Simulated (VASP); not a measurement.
# Si16HC16 (a cell with a defect) in VASP: single point with LDA

Aim: the single point of Si16HC16 (a cell with a defect) with LDA.

Everything below comes from runs of VASP 6.6.1. Logs are shortened: lines on timing, memory, paths and dates and some standing lists are left out, and cuts for length are marked.

### Step 1. The cell of the first run

The cell holds a defect, 33 atoms: a = 6.188 Å, b = 6.188 Å, c = 10.129 Å, α = 90.00°, β = 90.00°, γ = 120.00°.

### Step 2. Single point, LDA

The input, INCAR:

```
SYSTEM = Si16HC16
PREC = Accurate
ENCUT = 520
EDIFF = 1E-6
ISMEAR = -1
SIGMA = 0.01
LREAL = Auto
LASPH = .TRUE.
NELM = 120
ALGO = Normal
ISIF = 2
LWAVE = .FALSE.
LCHARG = .FALSE.
NBANDS = 86
NELECT = 128.0
GGA_COMPAT = .FALSE.
```

The input, KPOINTS:

```
Automatic mesh
0
Gamma
  1 1 1
  0.25 0.25 0.25
```

The input, POSCAR:

```
Si16HC16
1.0
    6.1879230300      0.0000000600      0.0000000000
   -3.0939615600      5.3588985100      0.0000000000
    0.0000000000      0.0000000000     10.1287833600
Si C H
16 16 1
Direct
    0.3333820100      0.1618081900      0.9392847000
    0.1667045400      0.3387345500      0.4370106500
   -0.0009991900     -0.0029534300      0.6901821000
    0.0024577500      0.0016417800      0.1866700100
    0.3332463600      0.6631205000      0.9388758400
    0.1665472300      0.8339941900      0.4356199800
   -0.0016879600      0.4954083200      0.6891877500
    0.0006087300      0.5005726000      0.1868853100
    0.8342358700      0.1639452800      0.9382998700
    0.6689885000      0.3258833500      0.4339803000
    0.5008448600     -0.0053487800      0.6893199100
    0.4978431600     -0.0003605100      0.1850787600
    0.8346399600      0.6640062500      0.9391772300
    0.6709190600      0.8545603800      0.4286329700
    0.4921680900      0.4885381300      0.6984328400
    0.5000025500      0.4987945600      0.1865622400
    0.3312321100      0.1559494500      0.7516394700
    0.1682373000      0.3363003000      0.2515371900
    0.0029822700      0.0024593800      0.5014695400
    0.0003425400     -0.0013879000      0.0010277400
    0.3318116900      0.6608907600      0.7508295600
    0.1656182300      0.8342658900      0.2497073100
    0.0015300800      0.5011440100      0.5013486900
    0.0001165900      0.4976462800      0.0009955800
    0.8338290200      0.1622741900      0.7507154800
    0.6657547200      0.3330080400      0.2491488300
    0.4980190100     -0.0024740300      0.5015716800
    0.5002454500     -0.0026897000      0.0001287300
    0.8319971700      0.6611162500      0.7507500600
    0.6663137100      0.8349396900      0.2471973300
    0.5075428700      0.4983191800      0.5032586800
    0.4999343000      0.4972757200      0.0006107000
    0.7042546300      0.6533855100      0.5386934900
```

Potentials or basis: VASP PAW LDA potentials, release 64 (Si, C, H).

Command:

```sh
$ cat potpaw_LDA.64/Si/POTCAR potpaw_LDA.64/C/POTCAR potpaw_LDA.64/H/POTCAR > POTCAR
$ mpirun -np 1 vasp_std > vasp.out
```

OUTCAR:

```text
SYSTEM = Si16HC16
   PREC = Accurate
   ENCUT = 520
   EDIFF = 1E-6
   ISMEAR = -1
   LREAL = Auto
   LASPH = .TRUE.
   NELM = 120
   ISIF = 2
   NELECT = 128.0

 ion  position               nearest neighbor table
   1  0.333  0.162  0.939-  28 1.88  20 1.89  17 1.90  32 1.90  15 3.00  12 3.04   4 3.07  13 3.08
                             5 3.09  16 3.09   9 3.09   3 3.09   9 3.10   5 3.10  11 3.10  13 3.10
   2  0.167  0.339  0.437-  23 1.87  18 1.88  19 1.92  31 1.95  14 3.03  10 3.04   6 3.07   8 3.08
                             7 3.09  16 3.10   4 3.11   6 3.12  10 3.15
   3  0.999  0.997  0.690-  25 1.87  17 1.89  29 1.90  19 1.91  15 3.05  11 3.08   9 3.08   7 3.09
                            13 3.09   1 3.09   7 3.10  11 3.11   6 3.13  15 3.14
   4  0.002  0.002  0.187-  20 1.88  22 1.88  30 1.90  18 1.91  14 3.03   1 3.07  12 3.07   9 3.08
                            16 3.08   6 3.09  13 3.09   8 3.09   8 3.09  16 3.11   2 3.11  12 3.12
   5  0.333  0.663  0.939-  32 1.89  24 1.89  28 1.90  21 1.90  15 3.02  16 3.07  12 3.08   8 3.08
                             1 3.09  13 3.09   9 3.09  11 3.09   9 3.10  13 3.10   7 3.10   1 3.10
   6  0.167  0.834  0.436-  22 1.88  27 1.90  19 1.90  23 1.90  14 3.06   2 3.07  10 3.08   4 3.09
                             8 3.09  12 3.10  10 3.11   2 3.12   3 3.13  11 3.13  14 3.13   7 3.14
   7  0.998  0.495  0.689-  29 1.89  25 1.89  21 1.89  23 1.90  15 3.08   9 3.09   3 3.09  11 3.09
                             2 3.09  13 3.10  11 3.10   5 3.10   3 3.10  15 3.11  10 3.13   6 3.14
   8  0.001  0.501  0.187-  24 1.88  18 1.90  22 1.90  26 1.90  13 3.07  10 3.07   5 3.08  12 3.08
                             2 3.08   6 3.09  16 3.09   4 3.09   4 3.09  16 3.10   9 3.10  12 3.11
   9  0.834  0.164  0.938-  20 1.89  28 1.90  24 1.90  25 1.90   4 3.08   3 3.08  12 3.08   7 3.09
                             5 3.09  11 3.09   1 3.09  13 3.09  13 3.09   1 3.10   8 3.10   5 3.10
  10  0.669  0.326  0.434-  26 1.87  27 1.89  23 1.91  31 1.92  14 2.92   2 3.04  12 3.07   8 3.07
                             6 3.08  16 3.10   6 3.11   7 3.13  11 3.14   2 3.15
  11  0.501  0.995  0.689-  17 1.88  25 1.89  21 1.89  27 1.90   3 3.08  15 3.08   7 3.09   5 3.09
                             9 3.09   7 3.10   1 3.10  15 3.11   3 3.11  14 3.12   6 3.13  10 3.14
  12  0.498  1.000  0.185-  28 1.87  30 1.89  22 1.90  26 1.90  14 3.00   1 3.04  10 3.07   4 3.07
                             5 3.08   9 3.08  16 3.08   8 3.08   6 3.10   8 3.11  16 3.11   4 3.12
  13  0.835  0.664  0.939-  24 1.89  32 1.90  20 1.90  29 1.91  15 3.05   8 3.07  16 3.08   1 3.08
                             5 3.09   3 3.09   4 3.09   9 3.09   9 3.09   7 3.10   5 3.10   1 3.10
  14  0.671  0.855  0.429-  33 1.76  30 1.84  27 1.85  19 1.93  31 2.06  10 2.92  12 3.00   4 3.03
                             2 3.03   6 3.06  16 3.11  11 3.12   6 3.13
  15  0.492  0.489  0.698-  21 1.86  17 1.86  29 1.90  31 1.98  33 2.01   1 3.00   5 3.02   3 3.05
                            13 3.05   7 3.08  11 3.08  11 3.11   7 3.11   3 3.14
  16  0.500  0.499  0.187-  32 1.88  26 1.89  18 1.90  30 1.90   5 3.07   4 3.08  13 3.08  12 3.08
                             1 3.09   8 3.09   8 3.10   2 3.10  10 3.10  12 3.11  14 3.11   4 3.11
  17  0.331  0.156  0.752-  15 1.86  11 1.88   3 1.89   1 1.90
  18  0.168  0.336  0.252-   2 1.88   8 1.90  16 1.90   4 1.91
  19  0.003  0.002  0.501-   6 1.90   3 1.91   2 1.92  14 1.93
  20  0.000  0.999  0.001-   4 1.88   9 1.89   1 1.89  13 1.90
  21  0.332  0.661  0.751-  15 1.86   7 1.89  11 1.89   5 1.90
  22  0.166  0.834  0.250-   4 1.88   6 1.88  12 1.90   8 1.90
  23  0.002  0.501  0.501-   2 1.87   7 1.90   6 1.90  10 1.91
  24  0.000  0.498  0.001-   8 1.88  13 1.89   5 1.89   9 1.90
  25  0.834  0.162  0.751-   3 1.87  11 1.89   7 1.89   9 1.90
  26  0.666  0.333  0.249-  10 1.87  16 1.89  12 1.90   8 1.90
  27  0.498  0.998  0.502-  14 1.85  10 1.89   6 1.90  11 1.90
  28  0.500  0.997  0.000-  12 1.87   1 1.88   5 1.90   9 1.90
  29  0.832  0.661  0.751-   7 1.89  15 1.90   3 1.90  13 1.91
  30  0.666  0.835  0.247-  14 1.84  12 1.89   4 1.90  16 1.90
  31  0.508  0.498  0.503-  33 1.17  10 1.92   2 1.95  15 1.98  14 2.06
  32  0.500  0.497  0.001-  16 1.88   5 1.89  13 1.90   1 1.90
  33  0.704  0.653  0.539-  31 1.17  14 1.76  15 2.01

  LATTYP: Found a hexagonal cell.
 ALAT       =     6.1879230300
 C/A-ratio  =     1.6368631786

  Lattice vectors:

 A1 = (   6.1879230300,   0.0000000600,   0.0000000000)
 A2 = (  -3.0939615600,   5.3588985100,   0.0000000000)
 A3 = (   0.0000000000,   0.0000000000,  10.1287833600)

Analysis of symmetry for initial positions (statically):
=====================================================================
 Subroutine PRICEL returns:
 Original cell was already a primitive cell.

 Routine SETGRP: Setting up the symmetry group for a
 hexagonal supercell.

 Subroutine GETGRP returns: Found  1 space group operations
 (whereof  1 operations were pure point group operations)
 out of a pool of 24 trial point group operations.

The static configuration has the point symmetry C_1 .

Analysis of symmetry for dynamics (positions and initial velocities):
=====================================================================
 Subroutine PRICEL returns:
 Original cell was already a primitive cell.

[... 120 lines left out ...]
 ===========================================

 Found      6 irreducible k-points:

 Following reciprocal coordinates:
            Coordinates               Weight
  0.250000  0.250000  0.250000      2.000000
 -0.250000  0.500000  0.250000      2.000000
  0.500000  0.250000  0.250000      2.000000
 -0.250000 -0.250000  0.250000      2.000000
  0.250000  0.500000  0.250000      2.000000
  0.500000 -0.250000  0.250000      2.000000
   k-points           NKPTS =      6   k-points in BZ     NKDIM =      6   number of bands    NBANDS=     86
   number of dos      NEDOS =    301   number of ions     NIONS =     33
   total plane-waves  NPLWV = 184320
   dimension x,y,z NGX =    48 NGY =   48 NGZ =   80
   dimension x,y,z NGXF=    96 NGYF=   96 NGZF=  160
   ions per type =              16  16   1
   NGX,Y,Z   is equivalent  to a cutoff of  12.90, 12.90, 13.13 a.u.
   NGXF,Y,Z  is equivalent  to a cutoff of  25.79, 25.79, 26.26 a.u.
 SYSTEM =  Si16HC16
   PREC   = accura    normal or accurate (medium, high low for compatibility)
   ISTART =      0    job   : 0-new  1-cont  2-samecut
   ICHARG =      2    charge: 1-file 2-atom 10-const
   ISPIN  =      1    spin polarized calculation?
   LNONCOLLINEAR =      F non collinear calculations
   LSORBIT =      F    spin-orbit coupling
   LASPH  =      T    aspherical Exc in radial PAW
   ENCUT  =  520.0 eV  38.22 Ry    6.18 a.u.  11.51 11.51 18.83*2*pi/ulx,y,z
   NELM   =    120;   NELMIN=  2; NELMDL= -5     # of ELM steps
   EDIFF  = 0.1E-05   stopping-criterion for ELM
   LREAL  =      T    real-space projection
   EDIFFG = 0.1E-04   stopping-criterion for IOM
   NSW    =      0    number of steps for IOM
   IBRION =     -1    ionic relax: 0-MD 1-quasi-New 2-CG
   NFREE  =      0    steps in history (QN), initial steepest desc. (CG)
   ISIF   =      2    stress and relaxation
   ISYM   =      2    0-nonsym 1-usesym 2-fastsym
   POTIM  = 0.5000    time-step for ionic-motion
   TEBEG  =    0.0;   TEEND  =   0.0 temperature during run
   PSTRESS=    0.0 pullay stress
   NELECT =     128.0000    total number of electrons
   NUPDOWN=      -1.0000    fix difference up-down
   EMIN   =  10.00;   EMAX   =-10.00  energy-range for DOS
   EFERMI =   0.00;   METHOD = LEGACY
   ISMEAR =    -1;   SIGMA  =   0.01  broadening in eV -4-tet -1-fermi 0-gaus
   EFERMI_NEDOS =   21; number of points for ismear=-14 and -15
   IALGO  =     38    algorithm
   IMIX   =      4    mixing-type and parameters
     AMIX     =   0.40;   BMIX     =  1.00
     AMIX_MAG =   1.60;   BMIX_MAG =  1.00
  volume/ion in A,a.u.               =      10.18        68.68
  Fermi-wavevector in a.u.,A,eV,Ry     =   1.186913  2.242940 19.167379  1.408763
  Thomas-Fermi vector in A             =   2.323076
   LORBIT       =      0    0 simple, 1 ext, 2 COOP (PROOUT), +10 PAW based schemes
   GGA     = CA    functional components
   LHFCALC =     F    Hartree Fock is set to
   AEXX    =    0.0000 exact exchange contribution
   IVDW    =     0    specifies the selected vdW correction
   LEPSILON=     F    determine dielectric tensor
   LRPA    =     F    only Hartree local field effects (RPA)
 non-spin polarized calculation
  energy-cutoff  :      520.00
  volume of cell :      335.88
 maximum number of plane-waves:      9024
 NGX is ok and might be reduce to    48

 number of electron     128.0000001 magnetization

 Free energy of the ion-electron system (eV)
  ---------------------------------------------------
  ext. energy  EPLUGINS =         0.00000000
  ---------------------------------------------------
  free energy    TOTEN  =      -282.89980680 eV

  energy without entropy =     -282.89980680  energy(sigma->0) =     -282.89980680

 E-fermi :   7.6254     XC(G=0): -11.5040

 val. band max:        7.3409572143   @ k =  -0.2500   0.5000   0.2500
 cond. band min:      10.9619347070   @ k =   0.5000  -0.2500   0.2500
 fundamental gap:      3.6209774927
 Fermi energy:         7.6254020514

 k-point     1 :       0.2500    0.2500    0.2500
  band No.  band energies     occupation
      1      -6.9108      2.00000
      2      -6.0601      2.00000
      3      -5.7399      2.00000
      4      -5.4420      2.00000
      5      -5.0094      2.00000
      6      -4.8469      2.00000
[... 463 lines left out ...]
     75      13.2972      0.00000
     76      13.4840      0.00000
 [bands above 76 left out]

------------------------ aborting loop because EDIFF is reached ----------------------------------------

  FORCE on cell =-STRESS in cart. coord.  units (eV):
  Direction    XX          YY          ZZ          XY          YZ          ZX
  --------------------------------------------------------------------------------------
  -------------------------------------------------------------------------------------
  Total      -30.2150102    -31.4534883    -16.7121466     -3.3025767     -1.5935429     -0.8778559
  in kB     -144.1304054   -150.0381427    -79.7195978    -15.7538163     -7.6014531     -4.1875124
  external PRESSURE =    -124.6293820 kB  Pullay stress =       0.0000000 kB

 VOLUME and BASIS-vectors are now :
 -----------------------------------------------------------------------------
  energy-cutoff  :      520.00
  volume of cell :      335.88
      direct lattice vectors                 reciprocal lattice vectors
     6.187923030  0.000000060  0.000000000     0.161605112  0.093302757  0.000000000
    -3.093961560  5.358898510  0.000000000    -0.000000002  0.186605511  0.000000000
     0.000000000  0.000000000 10.128783360     0.000000000  0.000000000  0.098728541

 POSITION                                       TOTAL-FORCE (eV/Angst)
 -----------------------------------------------------------------------------------
      1.56231      0.86711      9.51381        -0.109773      0.064353      0.002604
     -0.01648      1.81524      4.42639         0.046023     -0.125009     -0.006230
      3.09692      5.34307      6.99070         0.087402     -0.065059     -0.010799
      0.01013      0.00880      1.89074        -0.077986      0.056974     -0.017109
      0.01043      3.55360      9.50967        -0.110800      0.068629     -0.000940
     -1.54976      4.46929      4.41230         0.063763     -0.059783      0.009882
[... 25 lines left out ...]
      1.55500      2.66485      0.00619         0.079316     -0.057356      0.006316
      2.33632      3.50143      5.45631        -0.001024     -0.300244      0.064847
 -----------------------------------------------------------------------------------
    total drift:                               -0.031010      0.044709     -0.042103

  FREE ENERGIE OF THE ION-ELECTRON SYSTEM (eV)
  ---------------------------------------------------
  free  energy   TOTEN  =      -282.8998067990 eV

  energy  without entropy=     -282.8998067990  energy(sigma->0) =     -282.89980680
```

Run time: 8 min. Hardware: 1 thread of Intel Xeon 8481C, shared host; peak memory 0.39 GiB.

Results:

| Item | Value |
| --- | --- |
| Free energy | -282.8998 eV |
| Largest force | 0.307 eV/Å |

Forces on the atoms (eV/Å):
```
Si  -0.110  0.064  0.003
Si   0.046 -0.125 -0.006
Si   0.087 -0.065 -0.011
Si  -0.078  0.057 -0.017
Si  -0.111  0.069 -0.001
Si   0.064 -0.060  0.010
Si   0.110 -0.042 -0.011
Si  -0.077  0.048 -0.013
Si  -0.105  0.060  0.003
Si   0.142 -0.047  0.027
Si   0.094 -0.045 -0.014
Si  -0.071  0.053 -0.018
Si  -0.104  0.068 -0.002
Si   0.025  0.157 -0.124
Si   0.131 -0.067  0.036
Si  -0.086  0.073 -0.030
C   -0.140  0.115 -0.004
C    0.146 -0.118 -0.015
C   -0.120  0.079 -0.074
C    0.075 -0.062  0.009
C   -0.162  0.114  0.015
C    0.162 -0.085  0.013
C   -0.150  0.016  0.004
C    0.083 -0.053  0.012
C   -0.174  0.083  0.007
C    0.170 -0.088  0.026
C   -0.080  0.098  0.012
C    0.079 -0.055  0.017
C   -0.185  0.074 -0.011
C    0.132 -0.072  0.012
C    0.130  0.114  0.075
C    0.079 -0.057  0.006
H   -0.001 -0.300  0.065
```

Caveat: the k points lie up to 0.59 Å⁻¹ apart; the cell carries a net charge on a neutralising background, which shifts energy and pressure; the cell is charged against a uniform background, so pressure and absolute levels hang on convention.
